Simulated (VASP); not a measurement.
# BiB (rocksalt type) (Fm-3m) in VASP: a series of runs

Runs on BiB (rocksalt type). Level: PBE. Tasks: single point.

All numbers are computed with VASP 6.6.1; they aren't measurements. Logs are shortened: lines on timing, memory, paths and dates and some standing lists are left out, and cuts for length are marked.

## Step 1: The cell of the first run

The structure is cubic, space group Fm-3m (No. 225). The conventional cell has a = 4.149 Å, b = 4.149 Å, c = 4.149 Å, α = 90.00°, β = 90.00°, γ = 90.00°. Within 2.7 Å of B (site symmetry m-3m) lie 6 Bi at 2.07 Å. Bi (site symmetry m-3m) has 6 B at 2.07 Å within 2.7 Å.

## Step 2: Single point, PBE (8.93 Å³/atom)

File INCAR:

```
SYSTEM = BiB
PREC = Accurate
ENCUT = 520
EDIFF = 1E-6
ISMEAR = -1
SIGMA = 0.1
LREAL = .FALSE.
LASPH = .TRUE.
NELM = 100
ALGO = Normal
ISIF = 2
LWAVE = .FALSE.
LCHARG = .FALSE.
GGA = PE
NBANDS = 16
```

File KPOINTS:

```
Automatic mesh
0
G
  17 17 17
  0 0 0
```

File POSCAR:

```
BiB
1.0
    0.0000000000      2.0746226302      2.0746226302
    2.0746226302      0.0000000000      2.0746226302
    2.0746226302      2.0746226302      0.0000000000
B Bi
1 1
Direct
    0.0000000000      0.0000000000      0.0000000000
    0.5000000000      0.5000000000      0.5000000000
```

Potentials or basis: VASP PAW PBE potentials, release 64 (B, Bi_d).

Command:

```bash
$ cat potpaw_PBE.64/B/POTCAR potpaw_PBE.64/Bi_d/POTCAR > POTCAR
$ mpirun -np 1 vasp_std > vasp.out
```

OUTCAR:

```text
SYSTEM = BiB
   PREC = Accurate
   ENCUT = 520
   EDIFF = 1E-6
   ISMEAR = -1
   LREAL = .FALSE.
   LASPH = .TRUE.
   NELM = 100
   ISIF = 2
   GGA = PE

 ion  position               nearest neighbor table
   1  0.000  0.000  0.000-   2 2.07   2 2.07   2 2.07   2 2.07   2 2.07   2 2.07
   2  0.500  0.500  0.500-   1 2.07   1 2.07   1 2.07   1 2.07   1 2.07   1 2.07

  LATTYP: Found a face centered cubic cell.
 ALAT       =     4.1492452604

  Lattice vectors:

 A1 = (   0.0000000000,   2.0746226302,   2.0746226302)
 A2 = (   2.0746226302,   0.0000000000,   2.0746226302)
 A3 = (   2.0746226302,   2.0746226302,   0.0000000000)

Analysis of symmetry for initial positions (statically):
=====================================================================
 Subroutine PRICEL returns:
 Original cell was already a primitive cell.

 Routine SETGRP: Setting up the symmetry group for a
 face centered cubic supercell.

 Subroutine GETGRP returns: Found 48 space group operations
 (whereof 48 operations were pure point group operations)
 out of a pool of 48 trial point group operations.

The static configuration has the point symmetry O_h .

Analysis of symmetry for dynamics (positions and initial velocities):
=====================================================================
 Subroutine PRICEL returns:
 Original cell was already a primitive cell.

 Routine SETGRP: Setting up the symmetry group for a
 face centered cubic supercell.

 Subroutine GETGRP returns: Found 48 space group operations
 (whereof 48 operations were pure point group operations)
 out of a pool of 48 trial point group operations.

The dynamic configuration has the point symmetry O_h .

 Subroutine INISYM returns: Found 48 space group operations
 (whereof 48 operations are pure point group operations),
 and found     1 'primitive' translations

----------------------------------------------------------------------------------------

                                     Primitive cell

  volume of cell :      17.8586

  direct lattice vectors                    reciprocal lattice vectors
     0.000000000  2.074622630  2.074622630    -0.241007686  0.241007686  0.241007686
     2.074622630  0.000000000  2.074622630     0.241007686 -0.241007686  0.241007686
     2.074622630  2.074622630  0.000000000     0.241007686  0.241007686 -0.241007686

  length of vectors
     2.933959460  2.933959460  2.933959460     0.417437558  0.417437558  0.417437558

  position of ions in fractional coordinates (direct lattice)
[... 78 lines left out ...]
   NELM   =    100;   NELMIN=  2; NELMDL= -5     # of ELM steps
   EDIFF  = 0.1E-05   stopping-criterion for ELM
   LREAL  =      F    real-space projection
   EDIFFG = 0.1E-04   stopping-criterion for IOM
   NSW    =      0    number of steps for IOM
   IBRION =     -1    ionic relax: 0-MD 1-quasi-New 2-CG
   NFREE  =      0    steps in history (QN), initial steepest desc. (CG)
   ISIF   =      2    stress and relaxation
   ISYM   =      2    0-nonsym 1-usesym 2-fastsym
   POTIM  = 0.5000    time-step for ionic-motion
   TEBEG  =    0.0;   TEEND  =   0.0 temperature during run
   PSTRESS=    0.0 pullay stress
   NELECT =      18.0000    total number of electrons
   NUPDOWN=      -1.0000    fix difference up-down
   EMIN   =  10.00;   EMAX   =-10.00  energy-range for DOS
   EFERMI =   0.00;   METHOD = LEGACY
   ISMEAR =    -1;   SIGMA  =   0.10  broadening in eV -4-tet -1-fermi 0-gaus
   EFERMI_NEDOS =   21; number of points for ismear=-14 and -15
   IALGO  =     38    algorithm
   IMIX   =      4    mixing-type and parameters
     AMIX     =   0.40;   BMIX     =  1.00
     AMIX_MAG =   1.60;   BMIX_MAG =  1.00
  volume/ion in A,a.u.               =       8.93        60.26
  Fermi-wavevector in a.u.,A,eV,Ry     =   1.641408  3.101811 36.657093  2.694220
  Thomas-Fermi vector in A             =   2.731883
   LORBIT       =      0    0 simple, 1 ext, 2 COOP (PROOUT), +10 PAW based schemes
   GGA     = PE    functional components
   LHFCALC =     F    Hartree Fock is set to
   AEXX    =    0.0000 exact exchange contribution
   IVDW    =     0    specifies the selected vdW correction
   LEPSILON=     F    determine dielectric tensor
   LRPA    =     F    only Hartree local field effects (RPA)
 non-spin polarized calculation
  energy-cutoff  :      520.00
  volume of cell :       17.86
 maximum number of plane-waves:       531
 NGX is ok and might be reduce to    24

 number of electron      17.9999997 magnetization

 Free energy of the ion-electron system (eV)
  ---------------------------------------------------
  ext. energy  EPLUGINS =         0.00000000
  ---------------------------------------------------
  free energy    TOTEN  =         0.76281571 eV

  energy without entropy =        0.77959512  energy(sigma->0) =        0.77120541

 E-fermi :  21.4456     XC(G=0): -14.7420

 val. band max:       21.4232869360   @ k =   0.4706   0.3529   0.0588
 cond. band min:      21.4975446077   @ k =   0.4706   0.0588   0.0000
 fundamental gap:      0.0742576717
 Fermi energy:        21.4456439277

 k-point     1 :       0.0000    0.0000    0.0000
  band No.  band energies     occupation
      1      -4.1707      2.00000
      2      -4.1707      2.00000
      3      -4.1707      2.00000
      4      -3.8488      2.00000
      5      -3.8488      2.00000
      6      -1.8503      2.00000
[... 433 lines left out ...]
      3      -4.0974      2.00000
      4      -3.9342      2.00000
      5      -3.8172      2.00000
      6      -1.1905      2.00000
[... 8 lines left out ...]
     15      32.5819      0.00000
     16      35.4740      0.00000

 [... further k-points ...]

------------------------ aborting loop because EDIFF is reached ----------------------------------------

  FORCE on cell =-STRESS in cart. coord.  units (eV):
  Direction    XX          YY          ZZ          XY          YZ          ZX
  --------------------------------------------------------------------------------------
  -------------------------------------------------------------------------------------
  Total       32.3517479     32.3517479     32.3517479      0.0000000      0.0000000      0.0000000
  in kB     2902.4249823   2902.4249823   2902.4249823      0.0000000      0.0000000      0.0000000
  external PRESSURE =    2902.4249823 kB  Pullay stress =       0.0000000 kB

 VOLUME and BASIS-vectors are now :
 -----------------------------------------------------------------------------
  energy-cutoff  :      520.00
  volume of cell :       17.86
      direct lattice vectors                 reciprocal lattice vectors
     0.000000000  2.074622630  2.074622630    -0.241007686  0.241007686  0.241007686
     2.074622630  0.000000000  2.074622630     0.241007686 -0.241007686  0.241007686
     2.074622630  2.074622630  0.000000000     0.241007686  0.241007686 -0.241007686

 POSITION                                       TOTAL-FORCE (eV/Angst)
 -----------------------------------------------------------------------------------
      0.00000      0.00000      0.00000         0.000000      0.000000     -0.000000
      2.07462      2.07462      2.07462        -0.000000     -0.000000      0.000000
 -----------------------------------------------------------------------------------
    total drift:                               -0.000000     -0.000000      0.000000

  FREE ENERGIE OF THE ION-ELECTRON SYSTEM (eV)
  ---------------------------------------------------
  free  energy   TOTEN  =         0.7628157124 eV

  energy  without entropy=        0.7795951158  energy(sigma->0) =        0.77120541
```

stdout:

```text
POSCAR found type information on POSCAR B Bi
 POSCAR found :  2 types and       2 ions
 scaLAPACK will be used
 LDA part: xc-table for (Slater+PW92), standard interpolation
 POSCAR, INCAR and KPOINTS ok, starting setup
 FFT: planning ... GRIDC
 FFT: planning ... GRID_SOFT
 FFT: planning ... GRID
 WAVECAR not read
 entering main loop
```

It took 22 s on 1 thread of Intel Xeon 8481C, shared host; peak memory 0.18 GiB.

Results:

```
Free energy            : 0.7628 eV
Pressure               : 290.2 GPa
Band gap on the k mesh : zero (bands 9 and 10 overlap by 2.26 eV)
```

Levels at points of the mesh, in eV from the Fermi level:
```
           k point  band 7  band 8  band 9  band 10  band 11  band 12
(0.00, 0.00, 0.00)   -2.23   -2.23   -2.23     5.33     9.43    10.69
```

Caveat: the cell stands under pressure; spin-orbit coupling is left out, which moves the levels of the heavy elements.

## Step 3: Single point, PBE

This run uses another cell than the first one, of 18.37 Å³/atom.

File INCAR:

```
SYSTEM = BiB
PREC = Accurate ; ENCUT = 520
EDIFF = 1E-7 ; ISMEAR = -1
SIGMA = 0.1 ; LREAL = .FALSE.
LASPH = .TRUE. ; NELM = 60
ALGO = Normal ; ISIF = 2
LWAVE = .FALSE. ; LCHARG = .TRUE.
GGA = PE ; LELF = .TRUE.
LVHAR = .TRUE. ; NBANDS = 16
```

File KPOINTS:

```
Automatic mesh
0
G
  14 14 14
  0 0 0
```

File POSCAR:

```
BiB
1.0
    0.0000000000      2.6387223030      2.6387223030
    2.6387223030      0.0000000000      2.6387223030
    2.6387223030      2.6387223030      0.0000000000
B Bi
1 1
Direct
    0.0000000000      0.0000000000      0.0000000000
    0.5000000000      0.5000000000      0.5000000000
```

Potentials or basis: VASP PAW PBE potentials, release 64 (B, Bi_d).

Command:

```bash
$ cat potpaw_PBE.64/B/POTCAR potpaw_PBE.64/Bi_d/POTCAR > POTCAR
$ mpirun -np 1 vasp_std > vasp.out
```

Wall time 22 s (1 thread of Intel Xeon 8481C, shared host); peak memory 0.2 GiB.

It converged, with:

```
Free energy            : -8.2107 eV
Pressure               : 0.0 GPa
Band gap on the k mesh : zero (bands 9 and 10 overlap by 4.06 eV)
```

Levels at points of the mesh, in eV from the Fermi level:
```csv
k point,band 7,band 8,band 9,band 10,band 11,band 12
"(0.00, 0.00, 0.00)",-0.02,-0.02,-0.02,0.04,6.58,6.58
"(0.50, 0.00, 0.00)",-8.23,1.09,1.09,1.91,1.91,2.84
"(0.50, 0.50, 0.00)",-6.03,-4.03,-2.81,-2.81,4.09,8.43
```

Caveat: spin-orbit coupling is left out, which moves the levels of the heavy elements.

The gap in the log of VASP goes by the Fermi energy; the results here count the filled bands.